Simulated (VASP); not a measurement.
# Se (P6/mmm) in VASP: further runs

The runs below take Se through relaxation of cell and atoms, single point, with PBE.

Program: VASP 6.6.1. These are calculated values, not measurements. Logs are shortened: lines on timing, memory, paths and dates and some standing lists are left out, and cuts for length are marked.

### Step 1. The cell of the first run

Symmetry: P6/mmm, No. 191, hexagonal system. The conventional cell has a = 6.065 Å, b = 6.065 Å, c = 5.066 Å, α = 90.00°, β = 90.00°, γ = 120.00°. Within 4.6 Å of Se (site symmetry 6/mmm) lie 18 Se at 3.50 to 3.95 Å. Within 4.0 Å of Se (site symmetry mmm) lie 12 Se at 3.03 to 3.95 Å. Se (site symmetry -6m2) has 12 Se at 3.08 to 3.50 Å within 4.1 Å.

This isn't the form of Se at room conditions, which is trigonal, of chains.

### Step 2. Relaxation of cell and atoms, PBE

The input, INCAR:

```
SYSTEM = Se
PREC = Accurate
ENCUT = 500
EDIFF = 1E-7
ISMEAR = 0
SIGMA = 0.1
LREAL = .FALSE.
LASPH = .TRUE.
NELM = 120
ALGO = Normal
ISIF = 3
LWAVE = .FALSE.
LCHARG = .FALSE.
GGA = PE
IBRION = 2
NSW = 90
EDIFFG = -0.04
GGA_COMPAT = .FALSE.
NELMIN = 4
```

The input, KPOINTS:

```
Automatic mesh
0
G
  3 3 4
  0 0 0
```

The input, POSCAR:

```
Se
1.0
    6.0645918500      0.0000000000      0.0000000000
   -3.0322959300      5.2520906100      0.0000000000
    0.0000000000      0.0000000000      5.0661529800
Se
6
Direct
    0.0000000000      0.0000000000      0.0000000000
    0.5000000000      0.0000000000      0.5000000000
    0.5000000000      0.5000000000      0.5000000000
    0.0000000000      0.5000000000      0.5000000000
    0.3333333300      0.6666666700      0.0000000000
    0.6666666700      0.3333333300      0.0000000000
```

Potentials or basis: VASP PAW PBE potentials, release 64 (Se).

Started as:

```sh
cat potpaw_PBE.64/Se/POTCAR > POTCAR
mpirun -np 1 vasp_std > vasp.out
```

OUTCAR:

```text
SYSTEM = Se
   PREC = Accurate
   ENCUT = 500
   EDIFF = 1E-7
   ISMEAR = 0
   LREAL = .FALSE.
   LASPH = .TRUE.
   NELM = 120
   ISIF = 3
   GGA = PE
   IBRION = 2
   NSW = 90
   EDIFFG = -0.04
   NELMIN = 4

 ion  position               nearest neighbor table
   1  0.000  0.000  0.000-
   2  0.500  0.000  0.500-
   3  0.500  0.500  0.500-
   4  0.000  0.500  0.500-
   5  0.333  0.667  0.000-
   6  0.667  0.333  0.000-

  LATTYP: Found a hexagonal cell.
 ALAT       =     6.0645918500
 C/A-ratio  =     0.8353658590

  Lattice vectors:

 A1 = (   6.0645918500,   0.0000000000,   0.0000000000)
 A2 = (  -3.0322959300,   5.2520906100,   0.0000000000)
 A3 = (   0.0000000000,   0.0000000000,   5.0661529800)

Analysis of symmetry for initial positions (statically):
=====================================================================
 Subroutine PRICEL returns:
 Original cell was already a primitive cell.

 Routine SETGRP: Setting up the symmetry group for a
 hexagonal supercell.

 Subroutine GETGRP returns: Found 24 space group operations
 (whereof 24 operations were pure point group operations)
 out of a pool of 24 trial point group operations.

The static configuration has the point symmetry D_6h.

Analysis of symmetry for dynamics (positions and initial velocities):
=====================================================================
 Subroutine PRICEL returns:
 Original cell was already a primitive cell.

 Routine SETGRP: Setting up the symmetry group for a
 hexagonal supercell.

 Subroutine GETGRP returns: Found 24 space group operations
 (whereof 24 operations were pure point group operations)
 out of a pool of 24 trial point group operations.

The dynamic configuration has the point symmetry D_6h.

 Subroutine INISYM returns: Found 24 space group operations
 (whereof 24 operations are pure point group operations),
 and found     1 'primitive' translations

----------------------------------------------------------------------------------------

                                     Primitive cell

  volume of cell :     161.3660

  direct lattice vectors                    reciprocal lattice vectors
     6.064591850  0.000000000  0.000000000     0.164891558  0.095200186  0.000000000
    -3.032295930  5.252090610  0.000000000     0.000000000  0.190400371  0.000000000
     0.000000000  0.000000000  5.066152980     0.000000000  0.000000000  0.197388433

  length of vectors
     6.064591850  6.064591856  5.066152980     0.190400371  0.190400371  0.197388433

  position of ions in fractional coordinates (direct lattice)
     0.000000000  0.000000000  0.000000000
     0.500000000  0.000000000  0.500000000
     0.500000000  0.500000000  0.500000000
     0.000000000  0.500000000  0.500000000
     0.333333330  0.666666670  0.000000000
     0.666666670  0.333333330  0.000000000

  ion indices of the primitive-cell ions
   primitive index   ion index
                 1           1
                 2           2
                 3           3
                 4           4
                 5           5
                 6           6

----------------------------------------------------------------------------------------

 KPOINTS: Automatic mesh

Automatic generation of k-mesh.
 Grid dimensions read from file:
 generate k-points for:    3    3    4

 Generating k-lattice:

  Cartesian coordinates                     Fractional coordinates (reciprocal lattice)
     0.054963853  0.031733395  0.000000000     0.333333333  0.000000000  0.000000000
     0.000000000  0.063466790  0.000000000     0.000000000  0.333333333  0.000000000
     0.000000000  0.000000000  0.049347108     0.000000000  0.000000000  0.250000000

  Length of vectors
     0.063466790  0.063466790  0.049347108

  Shift w.r.t. Gamma in fractional coordinates (k-lattice)
     0.000000000  0.000000000  0.000000000

 Subroutine IBZKPT returns following result:
 ===========================================

 Found      9 irreducible k-points:

 Following reciprocal coordinates:
            Coordinates               Weight
  0.000000  0.000000  0.000000      1.000000
  0.333333 -0.000000  0.000000      6.000000
  0.333333  0.333333  0.000000      2.000000
  0.000000  0.000000  0.250000      2.000000
  0.333333 -0.000000  0.250000     12.000000
  0.333333  0.333333  0.250000      4.000000
  0.000000  0.000000  0.500000      1.000000
  0.333333 -0.000000  0.500000      6.000000
  0.333333  0.333333  0.500000      2.000000
   k-points           NKPTS =      9   k-points in BZ     NKDIM =      9   number of bands    NBANDS=     22
   number of dos      NEDOS =    301   number of ions     NIONS =      6
   total plane-waves  NPLWV =  92160
   dimension x,y,z NGX =    48 NGY =   48 NGZ =   40
   dimension x,y,z NGXF=    96 NGYF=   96 NGZF=   80
   ions per type =               6
   NGX,Y,Z   is equivalent  to a cutoff of  13.16, 13.16, 13.13 a.u.
   NGXF,Y,Z  is equivalent  to a cutoff of  26.32, 26.32, 26.25 a.u.
 SYSTEM =  Se
   PREC   = accura    normal or accurate (medium, high low for compatibility)
   ISTART =      0    job   : 0-new  1-cont  2-samecut
   ICHARG =      2    charge: 1-file 2-atom 10-const
   ISPIN  =      1    spin polarized calculation?
   LNONCOLLINEAR =      F non collinear calculations
   LSORBIT =      F    spin-orbit coupling
   LASPH  =      T    aspherical Exc in radial PAW
   ENCUT  =  500.0 eV  36.75 Ry    6.06 a.u.  11.06 11.06  9.24*2*pi/ulx,y,z
   NELM   =    120;   NELMIN=  4; NELMDL= -5     # of ELM steps
   EDIFF  = 0.1E-06   stopping-criterion for ELM
   LREAL  =      F    real-space projection
   EDIFFG = -.4E-01   stopping-criterion for IOM
   NSW    =     90    number of steps for IOM
   IBRION =      2    ionic relax: 0-MD 1-quasi-New 2-CG
   NFREE  =      1    steps in history (QN), initial steepest desc. (CG)
   ISIF   =      3    stress and relaxation
   ISYM   =      2    0-nonsym 1-usesym 2-fastsym
   POTIM  = 0.5000    time-step for ionic-motion
   TEBEG  =    0.0;   TEEND  =   0.0 temperature during run
   PSTRESS=    0.0 pullay stress
   NELECT =      36.0000    total number of electrons
   NUPDOWN=      -1.0000    fix difference up-down
   EMIN   =  10.00;   EMAX   =-10.00  energy-range for DOS
   EFERMI =   0.00;   METHOD = LEGACY
   ISMEAR =     0;   SIGMA  =   0.10  broadening in eV -4-tet -1-fermi 0-gaus
   EFERMI_NEDOS =   21; number of points for ismear=-14 and -15
   IALGO  =     38    algorithm
   IMIX   =      4    mixing-type and parameters
     AMIX     =   0.40;   BMIX     =  1.00
     AMIX_MAG =   1.60;   BMIX_MAG =  1.00
  volume/ion in A,a.u.               =      26.89       181.49
  Fermi-wavevector in a.u.,A,eV,Ry     =   0.992899  1.876307 13.413276  0.985848
  Thomas-Fermi vector in A             =   2.124743
   LORBIT       =      0    0 simple, 1 ext, 2 COOP (PROOUT), +10 PAW based schemes
   GGA     = PE    functional components
   LHFCALC =     F    Hartree Fock is set to
   AEXX    =    0.0000 exact exchange contribution
   IVDW    =     0    specifies the selected vdW correction
   LEPSILON=     F    determine dielectric tensor
   LRPA    =     F    only Hartree local field effects (RPA)
 conjugate gradient relaxation of ions
 non-spin polarized calculation
 Gauss-broadening in eV      SIGMA  =   0.10
  energy-cutoff  :      500.00
  volume of cell :      161.37
 maximum number of plane-waves:      4113
 NGX is ok and might be reduce to    48
   NGX = 23   NGY = 23   NGZ = 19

--------------------------------------- Ionic step        1  -------------------------------------------

 number of electron      36.0000001 magnetization

 Free energy of the ion-electron system (eV)
  ---------------------------------------------------
  ext. energy  EPLUGINS =         0.00000000
  ---------------------------------------------------
  free energy    TOTEN  =       -15.87177196 eV

  energy without entropy =      -15.82354526  energy(sigma->0) =      -15.84765861

------------------------ aborting loop because EDIFF is reached ----------------------------------------

  FORCE on cell =-STRESS in cart. coord.  units (eV):
  Direction    XX          YY          ZZ          XY          YZ          ZX
  --------------------------------------------------------------------------------------
  -------------------------------------------------------------------------------------
  Total       -5.4916851     -5.4916851    -10.0396521      0.0000000      0.0000000      0.0000000
  in kB      -54.5260605    -54.5260606    -99.6820954      0.0000001      0.0000000      0.0000000
  external PRESSURE =     -69.5780722 kB  Pullay stress =       0.0000000 kB
[... 105 lines left out ...]
  energy  without entropy=      -16.6204771732  energy(sigma->0) =      -16.63508586

--------------------------------------- Ionic step        4  -------------------------------------------

 number of electron      35.9999998 magnetization

 E-fermi :   4.1955     XC(G=0): -10.0104

 val. band max:        4.1558802859   @ k =   0.3333  -0.0000   0.2500
 cond. band min:       4.2366297002   @ k =   0.3333  -0.0000   0.5000
 fundamental gap:      0.0807494143
 Fermi energy:         4.1954677946

 k-point     1 :       0.0000    0.0000    0.0000
  band No.  band energies     occupation
      1     -11.9415      2.00000
      2      -8.8255      2.00000
      3      -8.1299      2.00000
      4      -8.1299      2.00000
      5      -7.4541      2.00000
      6      -6.9580      2.00000
[... 331 lines left out ...]
  energy  without entropy=      -16.7569747012  energy(sigma->0) =      -16.78172460

--------------------------------------- Ionic step        7  -------------------------------------------

 number of electron      36.0000000 magnetization

 Free energy of the ion-electron system (eV)
  ---------------------------------------------------
  ext. energy  EPLUGINS =         0.00000000
  ---------------------------------------------------
  free energy    TOTEN  =       -16.81591267 eV

  energy without entropy =      -16.76521125  energy(sigma->0) =      -16.79056196

 E-fermi :   3.6801     XC(G=0):  -9.8244

 val. band max:        3.6788870216   @ k =   0.3333   0.3333   0.0000
 cond. band min:       3.7199442226   @ k =   0.3333  -0.0000   0.2500
 fundamental gap:      0.0410572010
 Fermi energy:         3.6801306489

 k-point     1 :       0.0000    0.0000    0.0000
  band No.  band energies     occupation
      1     -12.1749      2.00000
      2      -9.3576      2.00000
      3      -8.7252      2.00000
      4      -8.7252      2.00000
      5      -7.6272      2.00000
      6      -6.8686      2.00000
[... 247 lines left out ...]
  FREE ENERGIE OF THE ION-ELECTRON SYSTEM (eV)
  ---------------------------------------------------
  free  energy   TOTEN  =       -16.8159126730 eV

  energy  without entropy=      -16.7652112474  energy(sigma->0) =      -16.79056196

 reached required accuracy - stopping structural energy minimisation
```

Run time: 8.1 min. Hardware: 1 thread of Intel Xeon 8259CL, shared host; peak memory 0.3 GiB.

Results:

- Free energy: -16.8159 eV
- Relaxed volume: 23.27 Å³/atom
- Relaxed cell: a = 6.124 Å, b = 6.124 Å, c = 4.299 Å, α = 90.00°, β = 90.00°, γ = 120.00°
- Space group after relaxing (to 0.1 Å): P6/mmm (No. 191)
- Energy gained by relaxing: 157.4 meV/atom
- Ionic steps: 7
- Pressure after relaxing: 0.0 GPa
- Band gap on the k mesh: zero (bands 18 and 19 overlap by 0.69 eV)

Step by step:
```
step  energy change (eV)  largest force (eV/Å)  pressure (GPa)  volume (Å³)
   1              0.0000                0.0000           -6.96       161.37
   2             -0.7753                0.0000            0.08       135.53
   3             -0.7779                0.0000            0.62       134.37
   4             -0.8533                0.0000            0.62       134.63
   5             -0.9208                0.0000            1.83       134.82
   6             -0.9347                0.0000           -1.07       142.84
   7             -0.9441                0.0000            0.00       139.60
```

Final structure:
```cif
data_structure
_symmetry_space_group_name_H-M 'P 1'
_symmetry_Int_Tables_number 1
_cell_length_a 6.1235
_cell_length_b 6.1235
_cell_length_c 4.2988
_cell_angle_alpha 90.000
_cell_angle_beta 90.000
_cell_angle_gamma 120.000
_cell_volume 139.60
loop_
_atom_site_label
_atom_site_type_symbol
_atom_site_fract_x
_atom_site_fract_y
_atom_site_fract_z
_atom_site_occupancy
Se1 Se 0.00000 0.00000 0.00000 1
Se2 Se 0.50000 0.00000 0.50000 1
Se3 Se 0.50000 0.50000 0.50000 1
Se4 Se 0.00000 0.50000 0.50000 1
Se5 Se 0.33333 0.66667 0.00000 1
Se6 Se 0.66667 0.33333 0.00000 1
```

Levels at points of the mesh, in eV from the Fermi level:
| k point | band 16 | band 17 | band 18 | band 19 | band 20 | band 21 |
| --- | --- | --- | --- | --- | --- | --- |
| (0.00, 0.00, 0.00) | -0.38 | -0.38 | -0.08 | -0.08 | -0.03 | 0.94 |
| (0.00, 0.00, 0.50) | -0.38 | 0.61 | 0.61 | 1.07 | 1.30 | 1.30 |

Caveat: the k points lie up to 0.39 Å⁻¹ apart in the final cell, too coarse for converged energies and pressures of a metal; a cell axis changed by over 15 % at a fixed basis, so the end point is rough.

(Continued in part 2 of 2.)
